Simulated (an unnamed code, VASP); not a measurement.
# TiO2 in VASP and in the unnamed code

```
CELL_PARAMETERS angstrom
4.59685 0.00000 0.00000
0.00000 4.59685 0.00000
0.00000 0.00000 3.01256
ATOMIC_POSITIONS crystal
Ti 0.00000 0.00000 0.00000
Ti 0.50000 0.50000 0.50000
O 0.30529 0.30529 0.00000
O 0.19471 0.80529 0.50000
O 0.80529 0.19471 0.50000
O 0.69471 0.69471 0.00000
```

Change from the starting cell: uniaxial_z strain +2.0%.

Alike in both runs: task single point; functional HSE06; k mesh 4 × 4 × 6; no spin polarisation.

```csv
,VASP,unnamed code
version,VASP 6.6.1,unnamed code
potentials or method,"VASP PAW PBE potentials, release 64 (Ti_sv, O)","plane waves, PAW"
plane-wave cutoff (eV),520,420
occupations,"gaussian, width 0.01 eV",fixed
valence electrons in the cell,48,48
```

```csv
,VASP,unnamed code,unnamed code less VASP
gap on the k mesh at the Fermi level (eV),3.29,3.33,+0.032
pressure (GPa),-7.5,-8.1,-0.63
"traceless stress, the component that is largest in VASP (GPa)",-4.63,-4.81,-0.178
rms of the force components (eV/Å),0.049,0.061,+0.0120
```

Atom by atom the forces differ by 0.012 eV/Å (rms over components). The unnamed code's warnings: stress exchange threshold loose, stress scf threshold loose.

Time and hardware:

|  | VASP | unnamed code |
| --- | --- | --- |
| wall time | not given | 34 s |
| run on | 4 cores (one MPI rank each) | 2 threads |
| processor | Intel Xeon 6975P-C (Granite Rapids) | AMD EPYC 7R13 (Zen 3) |
| GPUs | none | 1 NVIDIA H100 GPU |
| launch command | `mpirun -np 4 vasp_std > vasp.out` | not recorded |

Each time is that of a single run on a host shared with other jobs, which can slow it. A run may also have computed things that aren't shown. The unnamed code was a development build. These times show the scale of the cost.
